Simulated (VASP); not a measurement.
# Al3C in VASP: a series of runs

The runs below take Al3C through single point, with PBE.

Everything below comes from runs of VASP 6.6.1. Logs are shortened: lines on timing, memory, paths and dates and some standing lists are left out, and cuts for length are marked.

### Step 1. The cell of the first run

The cell holds a slab with vacuum, 4 atoms: a = 2.857 Å, b = 2.857 Å, c = 21.601 Å, α = 90.00°, β = 90.00°, γ = 120.00°.

### Step 2. Single point, PBE, collinear spin

The input, INCAR:

```
PREC = Accurate
ENCUT = 520
EDIFF = 1E-6
ISMEAR = 0
SIGMA = 0.1
LREAL = F
LASPH = T
NELM = 200
ALGO = Normal
ISIF = 2
LWAVE = F
LCHARG = F
ISPIN = 2
MAGMOM = 0 0 0 2
LORBIT = 11
LDIPOL = T
IDIPOL = 3
DIPOL = 0.5 0.5 0.330
GGA = PE
NBANDS = 18
GGA_COMPAT = F
NELMDL = -8
```

The input, KPOINTS:

```
Automatic mesh
0
Gamma
  9 9 1
```

The input, POSCAR:

```
Al3C
1.0
    2.8567582918      0.0000000000      0.0000000000
   -1.4283791459      2.4740252532      0.0000000000
    0.0000000000      0.0000000000     21.6013782090
Al C
3 1
Direct
    0.6666666667      0.3333333333      0.1851733700
    0.3333333333      0.6666666667      0.2916813796
    0.0000000000      0.0000000000      0.3981865474
    0.6666666667     -0.6666666667      0.4449428234
```

Potentials or basis: VASP PAW PBE potentials, release 64 (Al, C).

Command:

```
$ cat potpaw_PBE.64/Al/POTCAR potpaw_PBE.64/C/POTCAR > POTCAR
$ mpirun -np 1 vasp_std > vasp.out
```

OUTCAR:

```text
PREC = Accurate
   ENCUT = 520
   EDIFF = 1E-6
   ISMEAR = 0
   LREAL = F
   LASPH = T
   NELM = 200
   ISIF = 2
   ISPIN = 2
   LORBIT = 11
   GGA = PE
   NELMDL = -8

 ion  position               nearest neighbor table
   1  0.667  0.333  0.185-   2 2.83   2 2.83   2 2.83
   2  0.333  0.667  0.292-   3 2.83   3 2.83   3 2.83   1 2.83   1 2.83   1 2.83
   3  0.000  0.000  0.398-   4 1.93   4 1.93   4 1.93   2 2.83   2 2.83   2 2.83
   4  0.667  0.333  0.445-   3 1.93   3 1.93   3 1.93

  LATTYP: Found a hexagonal cell.
 ALAT       =     2.8567582918
 C/A-ratio  =     7.5615001350

  Lattice vectors:

 A1 = (   2.8567582918,   0.0000000000,   0.0000000000)
 A2 = (  -1.4283791459,   2.4740252532,   0.0000000000)
 A3 = (   0.0000000000,   0.0000000000,  21.6013782090)

Analysis of symmetry for initial positions (statically):
=====================================================================
 Subroutine PRICEL returns:
 Original cell was already a primitive cell.

 Routine SETGRP: Setting up the symmetry group for a
 hexagonal supercell.

 Subroutine GETGRP returns: Found  6 space group operations
 (whereof  6 operations were pure point group operations)
 out of a pool of 24 trial point group operations.

The static configuration has the point symmetry C_3v.

Analysis of symmetry for dynamics (positions and initial velocities):
=====================================================================
 Subroutine PRICEL returns:
 Original cell was already a primitive cell.

 Routine SETGRP: Setting up the symmetry group for a
 hexagonal supercell.

 Subroutine GETGRP returns: Found  6 space group operations
 (whereof  6 operations were pure point group operations)
 out of a pool of 24 trial point group operations.

The dynamic configuration has the point symmetry C_3v.

Analysis of structural, dynamic, and magnetic symmetry:
=====================================================================
 Subroutine PRICEL returns:
 Original cell was already a primitive cell.

 Routine SETGRP: Setting up the symmetry group for a
 hexagonal supercell.

 Subroutine GETGRP returns: Found  6 space group operations
 (whereof  6 operations were pure point group operations)
 out of a pool of 24 trial point group operations.

The overall configuration has the point symmetry C_3v.

 Subroutine INISYM returns: Found  6 space group operations
 (whereof  6 operations are pure point group operations),
 and found     1 'primitive' translations

----------------------------------------------------------------------------------------

                                     Primitive cell

  volume of cell :     152.6719

  direct lattice vectors                    reciprocal lattice vectors
     2.856758292  0.000000000  0.000000000     0.350047116  0.202099796  0.000000000
    -1.428379146  2.474025253  0.000000000     0.000000000  0.404199593  0.000000000
     0.000000000  0.000000000 21.601378209     0.000000000  0.000000000  0.046293343

  length of vectors
     2.856758292  2.856758292 21.601378209     0.404199593  0.404199593  0.046293343

  position of ions in fractional coordinates (direct lattice)
     0.666666667  0.333333333  0.185173370
     0.333333333  0.666666667  0.291681380
     0.000000000  0.000000000  0.398186547
     0.666666667  0.333333333  0.444942823

  ion indices of the primitive-cell ions
   primitive index   ion index
                 1           1
                 2           2
                 3           3
                 4           4

----------------------------------------------------------------------------------------

 KPOINTS: Automatic mesh

Automatic generation of k-mesh.
 Grid dimensions read from file:
 generate k-points for:    9    9    1

 Generating k-lattice:

  Cartesian coordinates                     Fractional coordinates (reciprocal lattice)
[... 23 lines left out ...]
  0.222222  0.111111  0.000000     12.000000
  0.333333  0.111111  0.000000     12.000000
  0.444444  0.111111  0.000000      6.000000
  0.222222  0.222222  0.000000      6.000000
  0.333333  0.222222  0.000000     12.000000
  0.333333  0.333333  0.000000      2.000000
   k-points           NKPTS =     12   k-points in BZ     NKDIM =     12   number of bands    NBANDS=     18
   number of dos      NEDOS =    301   number of ions     NIONS =      4
   total plane-waves  NPLWV =  93312
   dimension x,y,z NGX =    24 NGY =   24 NGZ =  162
   dimension x,y,z NGXF=    48 NGYF=   48 NGZF=  324
   ions per type =               3   1
   NGX,Y,Z   is equivalent  to a cutoff of  13.97, 13.97, 12.47 a.u.
   NGXF,Y,Z  is equivalent  to a cutoff of  27.93, 27.93, 24.94 a.u.
 SYSTEM =  unknown system
   PREC   = accura    normal or accurate (medium, high low for compatibility)
   ISTART =      0    job   : 0-new  1-cont  2-samecut
   ICHARG =      2    charge: 1-file 2-atom 10-const
   ISPIN  =      2    spin polarized calculation?
   LNONCOLLINEAR =      F non collinear calculations
   LSORBIT =      F    spin-orbit coupling
   LASPH  =      T    aspherical Exc in radial PAW
   ENCUT  =  520.0 eV  38.22 Ry    6.18 a.u.   5.31  5.31 40.16*2*pi/ulx,y,z
   NELM   =    200;   NELMIN=  2; NELMDL= -8     # of ELM steps
   EDIFF  = 0.1E-05   stopping-criterion for ELM
   LREAL  =      F    real-space projection
   EDIFFG = 0.1E-04   stopping-criterion for IOM
   NSW    =      0    number of steps for IOM
   IBRION =     -1    ionic relax: 0-MD 1-quasi-New 2-CG
   NFREE  =      0    steps in history (QN), initial steepest desc. (CG)
   ISIF   =      2    stress and relaxation
   ISYM   =      2    0-nonsym 1-usesym 2-fastsym
   POTIM  = 0.5000    time-step for ionic-motion
   TEBEG  =    0.0;   TEEND  =   0.0 temperature during run
   PSTRESS=    0.0 pullay stress
   NELECT =      13.0000    total number of electrons
   NUPDOWN=      -1.0000    fix difference up-down
   EMIN   =  10.00;   EMAX   =-10.00  energy-range for DOS
   EFERMI =   0.00;   METHOD = LEGACY
   ISMEAR =     0;   SIGMA  =   0.10  broadening in eV -4-tet -1-fermi 0-gaus
   EFERMI_NEDOS =   21; number of points for ismear=-14 and -15
   IALGO  =     38    algorithm
   IMIX   =      4    mixing-type and parameters
     AMIX     =   0.40;   BMIX     =  1.00
     AMIX_MAG =   1.60;   BMIX_MAG =  1.00
  volume/ion in A,a.u.               =      38.17       257.57
  Fermi-wavevector in a.u.,A,eV,Ry     =   0.720227  1.361032  7.057714  0.518727
  Thomas-Fermi vector in A             =   1.809625
   LORBIT       =     11    0 simple, 1 ext, 2 COOP (PROOUT), +10 PAW based schemes
   GGA     = PE    functional components
   LHFCALC =     F    Hartree Fock is set to
   AEXX    =    0.0000 exact exchange contribution
   IVDW    =     0    specifies the selected vdW correction
   LEPSILON=     F    determine dielectric tensor
   LRPA    =     F    only Hartree local field effects (RPA)
 spin polarized calculation
 Gauss-broadening in eV      SIGMA  =   0.10
  energy-cutoff  :      520.00
  volume of cell :      152.67
 maximum number of plane-waves:      4139
 NGX is ok and might be reduce to    24

 number of electron      13.0000000 magnetization       0.0016986

 dipolmoment           0.000000      0.000000      0.112792 electrons x Angstroem

 Free energy of the ion-electron system (eV)
  ---------------------------------------------------
  ext. energy  EPLUGINS =         0.00000000
  ---------------------------------------------------
  free energy    TOTEN  =       -16.25041562 eV

  energy without entropy =      -16.23702992  energy(sigma->0) =      -16.24372277

 E-fermi :  -0.8484     XC(G=0):  -4.5482

 val. band max:       -0.9286174817   @ k =   0.3333   0.3333   0.0000
 cond. band min:      -0.8421507958   @ k =   0.4444   0.1111   0.0000
 fundamental gap:      0.0864666858
 Fermi energy:        -0.8484050558

 spin component 1

 k-point     1 :       0.0000    0.0000    0.0000
  band No.  band energies     occupation
      1     -13.8853      1.00000
      2     -11.1525      1.00000
      3      -8.6373      1.00000
      4      -5.4364      1.00000
      5      -2.5658      1.00000
      6       0.6353      0.00000
[... 228 lines left out ...]
      4      -3.5629      1.00000
      5      -3.3798      1.00000
      6      -3.3102      1.00000
[... 10 lines left out ...]
     17       9.9371      0.00000
     18      10.5282      0.00000
 Fermi energy:        -0.8484050558

 spin component 2

 k-point     1 :       0.0000    0.0000    0.0000
  band No.  band energies     occupation
      1     -13.8847      1.00000
      2     -11.1521      1.00000
      3      -8.6368      1.00000
      4      -5.4356      1.00000
      5      -2.5645      1.00000
      6       0.6364      0.00000
[... 229 lines left out ...]
      5      -3.3795      1.00000
      6      -3.3098      1.00000
[... 10 lines left out ...]
     17       9.9394      0.00000
     18      10.5314      0.00000

------------------------ aborting loop because EDIFF is reached ----------------------------------------

 vacuum level on the upper side and lower side of the slab       (xc-potential included)         1.463        -1.432

  FORCE on cell =-STRESS in cart. coord.  units (eV):
  Direction    XX          YY          ZZ          XY          YZ          ZX
  --------------------------------------------------------------------------------------
  -------------------------------------------------------------------------------------
  Total        2.5773069      2.5773069      2.6943839      0.0000000      0.0000000      0.0000000
  in kB       27.0469084     27.0469084     28.2755437      0.0000000      0.0000000      0.0000000
  external PRESSURE =      27.4564535 kB  Pullay stress =       0.0000000 kB

 VOLUME and BASIS-vectors are now :
 -----------------------------------------------------------------------------
  energy-cutoff  :      520.00
  volume of cell :      152.67
      direct lattice vectors                 reciprocal lattice vectors
     2.856758292  0.000000000  0.000000000     0.350047116  0.202099796  0.000000000
    -1.428379146  2.474025253  0.000000000     0.000000000  0.404199593  0.000000000
     0.000000000  0.000000000 21.601378209     0.000000000  0.000000000  0.046293343

 POSITION                                       TOTAL-FORCE (eV/Angst)
 -----------------------------------------------------------------------------------
      1.42838      0.82468      4.00000         0.000000      0.000000     -0.405766
     -0.00000      1.64935      6.30072         0.000000     -0.000000     -0.087028
      0.00000      0.00000      8.60138         0.000000     -0.000000     -0.128625
      1.42838      0.82468      9.61138        -0.000000      0.000000      0.621419
 -----------------------------------------------------------------------------------
    total drift:                               -0.000000      0.000000      0.000080

  FREE ENERGIE OF THE ION-ELECTRON SYSTEM (eV)
  ---------------------------------------------------
  free  energy   TOTEN  =       -16.2504156177 eV

  energy  without entropy=      -16.2370299241  energy(sigma->0) =      -16.24372277

 vacuum level on the upper side and lower side of the slab         6.298         3.366

 total charge

# of ion       s       p       d       tot
------------------------------------------
    1        0.444   0.317   0.000   0.762
    2        0.438   0.341   0.000   0.780
    3        0.426   0.446   0.000   0.872
    4        0.983   1.311   0.000   2.294
--------------------------------------------------
tot          2.291   2.416   0.000   4.707

 magnetization (x)

# of ion       s       p       d       tot
------------------------------------------
    1        0.000   0.000   0.000   0.000
    2        0.000   0.000   0.000   0.000
    3        0.000   0.000   0.000   0.000
    4        0.000   0.000   0.000   0.000
--------------------------------------------------
tot          0.000   0.000   0.000   0.001
```

It took 6.6 min on 1 thread of Intel Xeon 8259CL, shared host; peak memory 0.37 GiB.

Results:

```yaml
Free_energy: -16.2504 eV
Largest_force: 0.621 eV/Å
Net_moment: 0.00 μB per cell
Valence_electrons_inside_the_program's_atomic_spheres: Al 0.76, 0.78, 0.87; C 2.29
```

Forces on the atoms (eV/Å):
```
Al   0.000  0.000 -0.406
Al   0.000  0.000 -0.087
Al   0.000  0.000 -0.129
C    0.000  0.000  0.621
```

### Step 3. Single point, PBE, collinear spin

The input, INCAR:

```
SYSTEM = Al3C
ALGO     = Normal         ! electronic algorithm
DIPOL    = 0.5 0.5 0.339
EDIFF    = 1E-6           ! SCF threshold, eV
ENCUT    = 520            ! plane-wave cutoff, eV
GGA      = PE             ! functional
GGA_COMPAT= .FALSE.      
IDIPOL   = 3            
ISIF     = 2              ! what is computed and relaxed
ISMEAR   = 0              ! smearing method
ISPIN    = 2              ! spin polarisation
LASPH    = .TRUE.         ! aspherical terms in the spheres
LCHARG   = .TRUE.         ! write CHGCAR
LDIPOL   = .TRUE.       
LELF     = .TRUE.         ! ELF
LORBIT   = 11             ! projections on sites
LREAL    = .FALSE.        ! projectors in reciprocal space
LVACPOTAV= .TRUE.       
LVHAR    = .TRUE.       
LWAVE    = .FALSE.        ! write WAVECAR
MAGMOM   = 0 0 0 2        ! initial moments
NBANDS   = 18             ! bands
NELM     = 200            ! most SCF steps
NELMDL   = -8           
PREC     = Accurate       ! precision mode
SIGMA    = 0.1            ! smearing width, eV
```

The input, KPOINTS:

```
k-points
0
G
  9 9 1
  0 0 0
```

POSCAR: that of step 2 with these lines changed.

```diff
@@ -11,2 +11,2 @@
     0.0000000000      0.0000000000      0.3981865474
-    0.6666666667     -0.6666666667      0.4449428234
+    0.6666666667     -0.6666666667      0.4796628302
```

Potentials or basis: VASP PAW PBE potentials, release 64 (Al, C).

Command:

```
$ cat potpaw_PBE.64/Al/POTCAR potpaw_PBE.64/C/POTCAR > POTCAR
$ mpirun -np 1 vasp_std > vasp.out
```

Run time: 6.2 min. Hardware: 1 thread of Intel Xeon 8259CL, shared host; peak memory 0.37 GiB.

The run converged. Its results:

```
Free energy                                           : -15.4790 eV
Largest force                                         : 2.013 eV/Å
Net moment                                            : 0.00 μB per cell
Valence electrons inside the program's atomic spheres : Al 0.76, 0.78, 0.74; C 2.02
```

Forces in eV/Å, atoms in the order of the input:
```
Al   0.000  0.000 -0.097
Al   0.000  0.000  0.089
Al   0.000  0.000  2.013
C    0.000  0.000 -2.005
```

Levels at points of the mesh, in eV from the Fermi level:
Spin up:
| k point | band 5 | band 6 | band 7 | band 8 | band 9 | band 10 |
| --- | --- | --- | --- | --- | --- | --- |
| (0.00, 0.00, 0.00) | -2.68 | 0.27 | 2.84 | 2.84 | 3.11 | 4.55 |
Spin down:
```tsv
k point	band 3	band 4	band 5	band 6	band 7	band 8	band 9	band 10	band 11	band 12
(0.00, 0.00, 0.00)	-8.27	-5.42	-2.68	0.27	2.84	2.84	3.11	4.55	5.87	6.87
```

(Continued in part 2 of 2.)
